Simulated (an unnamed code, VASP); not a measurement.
**GaAs in VASP and in the unnamed code**

```
Ga As
1.0
     4.06296    0.00000    0.00000
     0.00000    5.74589    0.00000
     0.00000    0.00000   19.89244
Ga As
3 3
Direct
  0.50000 0.50000 0.20108
  0.00000 0.06360 0.31462
  0.50000 0.48779 0.37962
  0.00000 0.25000 0.20108
  0.50000 0.80956 0.29456
  0.00000 0.28941 0.42189
```

Alike in both runs: task single point; functional PBE; k mesh 7 × 5 × 1; occupations gaussian, width 0.05 eV; no spin polarisation.

|  | VASP | unnamed code |
| --- | --- | --- |
| version | VASP 6.6.1 | unnamed code |
| potentials or method | VASP PAW PBE potentials, release 64 (Ga_d, As) | scalar-relativistic, plane waves, PAW |
| plane-wave cutoff (eV) | 400 | 420 |
| valence electrons in the cell | 54 | 84 |

```tsv
	VASP	unnamed code	unnamed code less VASP
gap on the k mesh at the Fermi level (eV)	0.46	0.47	+0.007
least direct gap on the mesh (eV)	0.72	0.73	+0.003
rms of the force components (eV/Å)	0.377	0.378	+0.0007
```

VASP's potentials hold 54 valence electrons a cell and the unnamed code's 84, so a difference there can come from the potentials and not from the codes.

Time and hardware:

|  | VASP | unnamed code |
| --- | --- | --- |
| wall time | not given | 4.3 s |
| run on | 1 core | 4 threads |
| processor | Intel Xeon 8259CL | Intel Xeon 6975P-C (Granite Rapids) |
| launch command | `mpirun -np 1 vasp_std > vasp.out` | `dft run input.yaml --threads 4 --pin off --max-ram 12288MiB --backend cpu --events-out ev --progress --plain --runs-dir out` |

Each time is that of a single run on a shared host, so it is rough. A time includes anything else that the run computed. The unnamed code was a development build. These times show the scale of the cost.
